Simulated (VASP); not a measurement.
# Cu (Cmcm) in VASP: further runs, part 2 of 2

VASP 6.6.1. The steps go on from the part before.

### Step 3. Single point, PBEsol (normal strain along x +0.1100, normal strain along y +0.0000)

INCAR

```
SYSTEM = Cu
PREC = Accurate ; ENCUT = 520
EDIFF = 1E-6 ; ISMEAR = 0
SIGMA = 0.15 ; LREAL = .False.
LASPH = .True. ; NELM = 100
ALGO = Fast ; ISIF = 2
LWAVE = .False. ; LCHARG = .True.
GGA = PS ; LELF = .True.
LVHAR = .True. ; NBANDS = 18
```

KPOINTS

```
Automatic mesh
0
Gamma
  20 20 18
  0 0 0
```

POSCAR

```
Cu
1.0
    1.3483111555     -3.9594664907      0.0000000000
    1.3483111555      3.9594664907      0.0000000000
    0.0000000000      0.0000000000      2.4675572805
Cu
2
Direct
    0.1338543804      0.8661456196      0.2500000000
    0.8661456196      0.1338543804      0.7500000000
```

Potentials or basis: VASP PAW PBE potentials, release 64 (Cu).

The run is started by

```bash
$ cat potpaw_PBE.64/Cu/POTCAR > POTCAR
$ mpirun -np 1 vasp_std > vasp.out
```

OUTCAR:

```text
SYSTEM = Cu
   PREC = Accurate
   ENCUT = 520
   EDIFF = 1E-6
   ISMEAR = 0
   LREAL = .False.
   LASPH = .True.
   NELM = 100
   ISIF = 2
   GGA = PS

 ion  position               nearest neighbor table
   1  0.134  0.866  0.250-   2 2.45   2 2.45   2 2.59   2 2.59   2 2.59   2 2.59
   2  0.866  0.134  0.750-   1 2.45   1 2.45   1 2.59   1 2.59   1 2.59   1 2.59

  LATTYP: Found a base centered orthorhombic cell.
 ALAT       =     2.6966223110
 B/A-ratio  =     2.9366118307
 C/A-ratio  =     0.9150548338

  Lattice vectors:

 A1 = (   1.3483111555,  -3.9594664907,   0.0000000000)
 A2 = (   1.3483111555,   3.9594664907,   0.0000000000)
 A3 = (   0.0000000000,   0.0000000000,   2.4675572805)

Analysis of symmetry for initial positions (statically):
=====================================================================
 Subroutine PRICEL returns:
 Original cell was already a primitive cell.

 Routine SETGRP: Setting up the symmetry group for a
 base centered orthorhombic supercell.

 Subroutine GETGRP returns: Found  8 space group operations
 (whereof  4 operations were pure point group operations)
 out of a pool of  8 trial point group operations.

The static configuration has the point symmetry C_2h.
 The point group associated with its full space group is D_2h.

Analysis of symmetry for dynamics (positions and initial velocities):
=====================================================================
 Subroutine PRICEL returns:
 Original cell was already a primitive cell.

 Routine SETGRP: Setting up the symmetry group for a
 base centered orthorhombic supercell.

 Subroutine GETGRP returns: Found  8 space group operations
 (whereof  4 operations were pure point group operations)
 out of a pool of  8 trial point group operations.

The dynamic configuration has the point symmetry C_2h.
[... 109 lines left out ...]
   TEBEG  =    0.0;   TEEND  =   0.0 temperature during run
   PSTRESS=    0.0 pullay stress
   NELECT =      22.0000    total number of electrons
   NUPDOWN=      -1.0000    fix difference up-down
   EMIN   =  10.00;   EMAX   =-10.00  energy-range for DOS
   EFERMI =   0.00;   METHOD = LEGACY
   ISMEAR =     0;   SIGMA  =   0.15  broadening in eV -4-tet -1-fermi 0-gaus
   EFERMI_NEDOS =   21; number of points for ismear=-14 and -15
   IALGO  =     68    algorithm
   IMIX   =      4    mixing-type and parameters
     AMIX     =   0.40;   BMIX     =  1.00
     AMIX_MAG =   1.60;   BMIX_MAG =  1.00
  volume/ion in A,a.u.               =      13.17        88.90
  Fermi-wavevector in a.u.,A,eV,Ry     =   1.541610  2.913220 32.335060  2.376560
  Thomas-Fermi vector in A             =   2.647531
   LORBIT       =      0    0 simple, 1 ext, 2 COOP (PROOUT), +10 PAW based schemes
   GGA     = PS    functional components
   LHFCALC =     F    Hartree Fock is set to
   AEXX    =    0.0000 exact exchange contribution
   IVDW    =     0    specifies the selected vdW correction
   LEPSILON=     F    determine dielectric tensor
   LRPA    =     F    only Hartree local field effects (RPA)
 non-spin polarized calculation
 RMM-DIIS sequential band-by-band and
 Gauss-broadening in eV      SIGMA  =   0.15
  energy-cutoff  :      520.00
  volume of cell :       26.35
 maximum number of plane-waves:       730
   NGX = 15   NGY = 15   NGZ =  9

 number of electron      21.9999987 magnetization

 Free energy of the ion-electron system (eV)
  ---------------------------------------------------
  ext. energy  EPLUGINS =         0.00000000
  ---------------------------------------------------
  free energy    TOTEN  =        -8.12496006 eV

  energy without entropy =       -8.11825191  energy(sigma->0) =       -8.12160598

 E-fermi :   6.1583     XC(G=0): -12.2316

 val. band max:        6.1574994168   @ k =  -0.2500   0.1500   0.1111
 cond. band min:       6.1597802357   @ k =  -0.3000   0.3000   0.5000
 fundamental gap:      0.0022808188
 Fermi energy:         6.1582685874

 k-point     1 :       0.0000    0.0000    0.0000
  band No.  band energies     occupation
      1      -2.4874      2.00000
      2       1.5749      2.00000
      3       2.4923      2.00000
      4       2.8545      2.00000
      5       3.4020      2.00000
      6       3.5392      2.00000
[... 481 lines left out ...]
      5       3.2299      2.00000
      6       3.5700      2.00000
[... 10 lines left out ...]
     17      25.6398      0.00000
     18      27.5763      0.00000

 [... further k-points ...]
[... 5 lines left out ...]
  --------------------------------------------------------------------------------------
  -------------------------------------------------------------------------------------
  Total       -2.9675038     -0.8802340     -0.4347498      0.0000000      0.0000000      0.0000000
  in kB     -180.4586994    -53.5284548    -26.4378389      0.0000000      0.0000000      0.0000000
  external PRESSURE =     -86.8083311 kB  Pullay stress =       0.0000000 kB

 VOLUME and BASIS-vectors are now :
 -----------------------------------------------------------------------------
  energy-cutoff  :      520.00
  volume of cell :       26.35
      direct lattice vectors                 reciprocal lattice vectors
     1.348311156 -3.959466491  0.000000000     0.370834283 -0.126279639  0.000000000
     1.348311156  3.959466491  0.000000000     0.370834283  0.126279639  0.000000000
     0.000000000  0.000000000  2.467557280     0.000000000  0.000000000  0.405259083

 POSITION                                       TOTAL-FORCE (eV/Angst)
 -----------------------------------------------------------------------------------
      1.34831      2.89948      0.61689         0.000000     -0.381747     -0.000000
      1.34831     -2.89948      1.85067         0.000000      0.381747      0.000000
 -----------------------------------------------------------------------------------
    total drift:                                0.000000     -0.000000      0.000000

  FREE ENERGIE OF THE ION-ELECTRON SYSTEM (eV)
  ---------------------------------------------------
  free  energy   TOTEN  =        -8.1249600556 eV

  energy  without entropy=       -8.1182519101  energy(sigma->0) =       -8.12160598
```

It took 9.2 min on 1 thread of Intel Xeon Platinum 8175M at 2.50GHz (Skylake/Cascade Lake), shared host; peak memory 0.51 GiB.

Results:

```yaml
Free_energy: -8.1250 eV
Pressure: -8.7 GPa
Largest_force: 0.382 eV/Å
Band_gap_on_the_k_mesh: zero (bands 11 and 12 overlap by 5.05 eV)
```

Forces in eV/Å, atoms in the order of the input:
```
Cu   0.000 -0.382  0.000
Cu   0.000  0.382  0.000
```

Levels at points of the mesh, in eV from the Fermi level:
| k point | band 8 | band 9 | band 10 | band 11 | band 12 | band 13 | band 14 | band 15 |
| --- | --- | --- | --- | --- | --- | --- | --- | --- |
| (0.00, 0.00, 0.00) | -2.14 | -1.83 | -1.69 | -1.36 | 0.62 | 5.07 | 14.35 | 15.24 |
| (0.50, 0.00, 0.00) | -2.32 | -1.89 | -1.52 | -0.92 | 0.28 | 1.97 | 5.85 | 12.39 |
| (0.50, 0.50, 0.00) | -2.14 | -2.02 | -1.94 | -1.58 | -1.51 | 11.45 | 14.26 | 15.51 |
| (0.00, 0.00, 0.50) | -2.67 | -1.71 | -1.71 | 0.23 | 0.23 | 8.72 | 8.72 | 9.82 |
| (0.50, 0.00, 0.50) | -1.73 | -1.38 | -1.38 | 3.18 | 3.18 | 6.84 | 6.84 | 8.90 |
| (0.50, 0.50, 0.50) | -2.05 | -1.43 | -1.43 | -0.35 | -0.35 | 3.94 | 3.94 | 18.73 |

Caveat: the cell differs from its parent crystal (normal strain along x +0.1100, normal strain along y +0.0000); the stress differs along the axes, from -18 to -3 GPa; the PAW data sets were made with another functional, which shifts forces and pressure a little.

### Step 4. Single point, PBEsol (normal strain along x +0.0550, normal strain along y +0.0550)

INCAR

```
SYSTEM = Cu
PREC = Accurate
ENCUT = 520
EDIFF = 1E-6
ISMEAR = 0
SIGMA = 0.15
LREAL = .False.
LASPH = .True.
NELM = 60
ALGO = Fast
ISIF = 2
LWAVE = .False.
LCHARG = .False.
GGA = PS
NBANDS = 18
```

KPOINTS is that of step 3.

POSCAR

```
Cu
1.0
    1.2815029451     -4.1772371477      0.0000000000
    1.2815029451      4.1772371477      0.0000000000
    0.0000000000      0.0000000000      2.4675572805
Cu
2
Direct
    0.1338543804      0.8661456196      0.2500000000
    0.8661456196      0.1338543804      0.7500000000
```

The run is started by

```bash
$ cat potpaw_PBE.64/Cu/POTCAR > POTCAR
$ mpirun -np 1 vasp_std > vasp.out
```

Run time: 12 min. Hardware: 1 thread of Intel Xeon Platinum 8175M at 2.50GHz (Skylake/Cascade Lake), shared host; peak memory 0.51 GiB.

It converged, with:

- Free energy: -8.1806 eV
- Pressure: -11.1 GPa
- Largest force: 0.120 eV/Å
- Band gap on the k mesh: zero (bands 11 and 12 overlap by 5.45 eV)

Forces in eV/Å, atoms in the order of the input:
```
Cu   0.000 -0.120  0.000
Cu   0.000  0.120  0.000
```

Stress tensor (GPa, compression positive):
```
-14.18   0.00   0.00
  0.00 -13.07   0.00
  0.00   0.00  -6.00
```

Levels at points of the mesh, in eV from the Fermi level:
| k point | band 8 | band 9 | band 10 | band 11 | band 12 | band 13 | band 14 | band 15 |
| --- | --- | --- | --- | --- | --- | --- | --- | --- |
| (0.00, 0.00, 0.00) | -1.91 | -1.67 | -1.56 | -1.37 | -0.13 | 3.94 | 15.63 | 16.29 |
| (0.50, 0.00, 0.00) | -2.27 | -1.87 | -1.53 | -0.58 | 0.85 | 2.08 | 5.86 | 11.43 |
| (0.50, 0.50, 0.00) | -2.00 | -1.99 | -1.73 | -1.49 | -1.46 | 12.13 | 13.69 | 13.80 |
| (0.00, 0.00, 0.50) | -2.57 | -1.66 | -1.66 | 0.26 | 0.26 | 7.84 | 7.84 | 8.83 |
| (0.50, 0.00, 0.50) | -1.70 | -1.19 | -1.19 | 3.69 | 3.69 | 7.13 | 7.13 | 9.12 |
| (0.50, 0.50, 0.50) | -1.87 | -1.40 | -1.40 | -0.45 | -0.45 | 3.68 | 3.68 | 16.61 |

Caveat: the cell differs from its parent crystal (normal strain along x +0.0550, normal strain along y +0.0550); the stress differs along the axes, from -14 to -6 GPa; the PAW data sets were made with another functional, which shifts forces and pressure a little.

### Step 5. The runs side by side

| cell | further INCAR settings | gap on the mesh (eV) | pressure (GPa) | largest force (eV/Å) |
| --- | --- | --- | --- | --- |
| a = 4.560, b = 4.560, c = 2.468 Å, angles 90.0, 90.0, 149.1°, 2 atoms | ALGO = Fast; EDIFF = 1e-07; NBANDS = 18 | none | -10.7 | 0.01 |
| a = 4.183, b = 4.183, c = 2.468 Å, angles 90.0, 90.0, 142.4°, 2 atoms | ALGO = Fast; EDIFF = 1e-06; NBANDS = 18 | none | -8.7 | 0.38 |
| a = 4.369, b = 4.369, c = 2.468 Å, angles 90.0, 90.0, 145.9°, 2 atoms | ALGO = Fast; EDIFF = 1e-06; NBANDS = 18 | none | -11.1 | 0.12 |

Alike in all rows: task single point; level PBEsol; potentials or basis VASP PAW PBE potentials, release 64 (Cu); no spin polarisation; k mesh 20 × 20 × 18; cutoff (eV) 520; smearing gaussian 0.15 eV.

Caveats: the PAW data sets were made with another functional, which shifts forces and pressure a little; the stress differs along the axes, from -19 to -5 GPa (at least some runs); the stress differs along the axes, from -18 to -3 GPa (at least some runs); the stress differs along the axes, from -14 to -6 GPa (at least some runs).

Absolute energies hang on the potentials; compare differences alone.
